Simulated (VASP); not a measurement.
# Ge (Fd-3m) in VASP: single point with PBE

Aim: the single point of Ge with PBE.

Program: VASP 6.6.1. These are calculated values, not measurements. Logs are shortened: lines on timing, memory, paths and dates and some standing lists are left out, and cuts for length are marked.

## 1. The cell of the first run

Symmetry: Fd-3m, No. 227, cubic system. The conventional cell has a = 5.761 Å, b = 5.761 Å, c = 5.761 Å, α = 90.00°, β = 90.00°, γ = 90.00°. Ge (site symmetry -43m) has 4 Ge at 2.49 Å within 3.3 Å.

## 2. Single point, PBE

The input, INCAR:

```
PREC     = Accurate       # precision mode
ENCUT    = 500            # plane-wave cutoff, eV
EDIFF    = 1E-6           # SCF threshold, eV
ISMEAR   = 0              # smearing method
SIGMA    = 0.1            # smearing width, eV
LREAL    = F              # projectors in reciprocal space
LASPH    = T              # aspherical terms in the spheres
NELM     = 120            # most SCF steps
ALGO     = Normal         # electronic algorithm
ISIF     = 2              # what is computed and relaxed
LWAVE    = F              # write WAVECAR
LCHARG   = F              # write CHGCAR
GGA      = PE             # functional
NBANDS   = 21             # bands
GGA_COMPAT= F
```

The input, KPOINTS:

```
Automatic mesh
0
Gamma
  12 12 12
```

The input, POSCAR:

```
Ge
1.0
    0.0000000000      2.8805231811      2.8805231811
    2.8805231811      0.0000000000      2.8805231811
    2.8805231811      2.8805231811      0.0000000000
Ge
2
Direct
    0.0000000000      0.0000000000      0.0000000000
    0.2500000000      0.2500000000      0.2500000000
```

Potentials or basis: VASP PAW PBE potentials, release 64 (Ge_d).

The run is started by

```console
$ cat potpaw_PBE.64/Ge_d/POTCAR > POTCAR
$ mpirun -np 1 vasp_std > vasp.out
```

OUTCAR:

```text
PREC = Accurate
   ENCUT = 500
   EDIFF = 1E-6
   ISMEAR = 0
   LREAL = F
   LASPH = T
   NELM = 120
   ISIF = 2
   GGA = PE

 ion  position               nearest neighbor table
   1  0.000  0.000  0.000-   2 2.49   2 2.49   2 2.49   2 2.49
   2  0.250  0.250  0.250-   1 2.49   1 2.49   1 2.49   1 2.49

  LATTYP: Found a face centered cubic cell.
 ALAT       =     5.7610463622

  Lattice vectors:

 A1 = (   0.0000000000,   2.8805231811,   2.8805231811)
 A2 = (   2.8805231811,   0.0000000000,   2.8805231811)
 A3 = (   2.8805231811,   2.8805231811,   0.0000000000)

Analysis of symmetry for initial positions (statically):
=====================================================================
 Subroutine PRICEL returns:
 Original cell was already a primitive cell.

 Routine SETGRP: Setting up the symmetry group for a
 face centered cubic supercell.

 Subroutine GETGRP returns: Found 48 space group operations
 (whereof 24 operations were pure point group operations)
 out of a pool of 48 trial point group operations.

The static configuration has the point symmetry T_d .
 The point group associated with its full space group is O_h .

Analysis of symmetry for dynamics (positions and initial velocities):
=====================================================================
 Subroutine PRICEL returns:
 Original cell was already a primitive cell.

 Routine SETGRP: Setting up the symmetry group for a
 face centered cubic supercell.

 Subroutine GETGRP returns: Found 48 space group operations
 (whereof 24 operations were pure point group operations)
 out of a pool of 48 trial point group operations.

The dynamic configuration has the point symmetry T_d .
 The point group associated with its full space group is O_h .

 Subroutine INISYM returns: Found 48 space group operations
 (whereof 24 operations are pure point group operations),
 and found     1 'primitive' translations

----------------------------------------------------------------------------------------

                                     Primitive cell

  volume of cell :      47.8018

  direct lattice vectors                    reciprocal lattice vectors
     0.000000000  2.880523181  2.880523181    -0.173579579  0.173579579  0.173579579
     2.880523181  0.000000000  2.880523181     0.173579579 -0.173579579  0.173579579
     2.880523181  2.880523181  0.000000000     0.173579579  0.173579579 -0.173579579

  length of vectors
[... 78 lines left out ...]
   LSORBIT =      F    spin-orbit coupling
   LASPH  =      T    aspherical Exc in radial PAW
   ENCUT  =  500.0 eV  36.75 Ry    6.06 a.u.   7.43  7.43  7.43*2*pi/ulx,y,z
   NELM   =    120;   NELMIN=  2; NELMDL= -5     # of ELM steps
   EDIFF  = 0.1E-05   stopping-criterion for ELM
   LREAL  =      F    real-space projection
   EDIFFG = 0.1E-04   stopping-criterion for IOM
   NSW    =      0    number of steps for IOM
   IBRION =     -1    ionic relax: 0-MD 1-quasi-New 2-CG
   NFREE  =      0    steps in history (QN), initial steepest desc. (CG)
   ISIF   =      2    stress and relaxation
   ISYM   =      2    0-nonsym 1-usesym 2-fastsym
   POTIM  = 0.5000    time-step for ionic-motion
   TEBEG  =    0.0;   TEEND  =   0.0 temperature during run
   PSTRESS=    0.0 pullay stress
   NELECT =      28.0000    total number of electrons
   NUPDOWN=      -1.0000    fix difference up-down
   EMIN   =  10.00;   EMAX   =-10.00  energy-range for DOS
   EFERMI =   0.00;   METHOD = LEGACY
   ISMEAR =     0;   SIGMA  =   0.10  broadening in eV -4-tet -1-fermi 0-gaus
   EFERMI_NEDOS =   21; number of points for ismear=-14 and -15
   IALGO  =     38    algorithm
   IMIX   =      4    mixing-type and parameters
     AMIX     =   0.40;   BMIX     =  1.00
     AMIX_MAG =   1.60;   BMIX_MAG =  1.00
  volume/ion in A,a.u.               =      23.90       161.29
  Fermi-wavevector in a.u.,A,eV,Ry     =   1.369765  2.588481 25.528023  1.876257
  Thomas-Fermi vector in A             =   2.495611
   LORBIT       =      0    0 simple, 1 ext, 2 COOP (PROOUT), +10 PAW based schemes
   GGA     = PE    functional components
   LHFCALC =     F    Hartree Fock is set to
   AEXX    =    0.0000 exact exchange contribution
   IVDW    =     0    specifies the selected vdW correction
   LEPSILON=     F    determine dielectric tensor
   LRPA    =     F    only Hartree local field effects (RPA)
 non-spin polarized calculation
 Gauss-broadening in eV      SIGMA  =   0.10
  energy-cutoff  :      500.00
  volume of cell :       47.80
 maximum number of plane-waves:      1243
 NGX is ok and might be reduce to    30

 number of electron      27.9999979 magnetization

 Free energy of the ion-electron system (eV)
  ---------------------------------------------------
  ext. energy  EPLUGINS =         0.00000000
  ---------------------------------------------------
  free energy    TOTEN  =        -9.03577862 eV

  energy without entropy =       -9.03533575  energy(sigma->0) =       -9.03555718

 E-fermi :   4.4572     XC(G=0):  -9.6702

 val. band max:        4.3233375892   @ k =   0.0833   0.0000   0.0000
 cond. band min:       4.4777142002   @ k =   0.0000   0.0000   0.0000
 fundamental gap:      0.1543766110
 Fermi energy:         4.4571766073

 k-point     1 :       0.0000    0.0000    0.0000
  band No.  band energies     occupation
      1     -20.2688      2.00000
      2     -20.2688      2.00000
      3     -20.2688      2.00000
      4     -20.2366      2.00000
      5     -20.2366      2.00000
      6     -20.0536      2.00000
[... 565 lines left out ...]
     20      13.9743      0.00000
     21      14.5880      0.00000

 [... further k-points ...]

------------------------ aborting loop because EDIFF is reached ----------------------------------------

  FORCE on cell =-STRESS in cart. coord.  units (eV):
  Direction    XX          YY          ZZ          XY          YZ          ZX
  --------------------------------------------------------------------------------------
  -------------------------------------------------------------------------------------
  Total       -0.0290166     -0.0290166     -0.0290166      0.0000000      0.0000000     -0.0000000
  in kB       -0.9725530     -0.9725530     -0.9725530      0.0000000      0.0000000     -0.0000000
  external PRESSURE =      -0.9725530 kB  Pullay stress =       0.0000000 kB

 VOLUME and BASIS-vectors are now :
 -----------------------------------------------------------------------------
  energy-cutoff  :      500.00
  volume of cell :       47.80
      direct lattice vectors                 reciprocal lattice vectors
     0.000000000  2.880523181  2.880523181    -0.173579579  0.173579579  0.173579579
     2.880523181  0.000000000  2.880523181     0.173579579 -0.173579579  0.173579579
     2.880523181  2.880523181  0.000000000     0.173579579  0.173579579 -0.173579579

 POSITION                                       TOTAL-FORCE (eV/Angst)
 -----------------------------------------------------------------------------------
      0.00000      0.00000      0.00000         0.000000      0.000000      0.000000
      1.44026      1.44026      1.44026        -0.000000     -0.000000     -0.000000
 -----------------------------------------------------------------------------------
    total drift:                                0.000000      0.000000      0.000000

  FREE ENERGIE OF THE ION-ELECTRON SYSTEM (eV)
  ---------------------------------------------------
  free  energy   TOTEN  =        -9.0357786177 eV

  energy  without entropy=       -9.0353357469  energy(sigma->0) =       -9.03555718
```

OSZICAR:

```text
N       E                     dE             d eps       ncg     rms          rms(c)
DAV:   1     0.188692463262E+03    0.18869E+03   -0.14317E+04  3342   0.351E+03
DAV:   2     0.189383758076E+02   -0.16975E+03   -0.16452E+03  3034   0.616E+02
DAV:   3    -0.816448133851E+01   -0.27103E+02   -0.26913E+02  3474   0.142E+02
DAV:   4    -0.909122243656E+01   -0.92674E+00   -0.92583E+00  3409   0.307E+01
DAV:   5    -0.910687587260E+01   -0.15653E-01   -0.15653E-01  3432   0.445E+00    0.297E+00
DAV:   6    -0.905936252086E+01    0.47513E-01   -0.19262E-02  3660   0.148E+00    0.176E+00
DAV:   7    -0.903396169567E+01    0.25401E-01   -0.41263E-02  3293   0.193E+00    0.144E-01
DAV:   8    -0.903558902617E+01   -0.16273E-02   -0.57724E-03  3334   0.985E-01    0.408E-02
DAV:   9    -0.903574525806E+01   -0.15623E-03   -0.24116E-04  3463   0.223E-01    0.157E-02
DAV:  10    -0.903577647768E+01   -0.31220E-04   -0.53652E-05  3853   0.699E-02    0.568E-03
DAV:  11    -0.903577867513E+01   -0.21974E-05   -0.74717E-06  3860   0.458E-02    0.173E-03
DAV:  12    -0.903577861769E+01    0.57441E-07   -0.48518E-07  2155   0.144E-02
   1 F= -.90357786E+01 E0= -.90355572E+01  d E =-.442871E-03
```

It took 88 s on 1 thread of Intel Xeon 8481C, shared host; peak memory 0.2 GiB.

Results:

| Item | Value |
| --- | --- |
| Free energy | -9.0358 eV |
| Pressure | -0.1 GPa |
| Band gap on the k mesh | zero (filled and empty bands touch) |

Caveat: semilocal functionals underestimate gaps, and a narrow one can read as zero.

The gap in the log of VASP goes by the Fermi energy; the results here count the filled bands.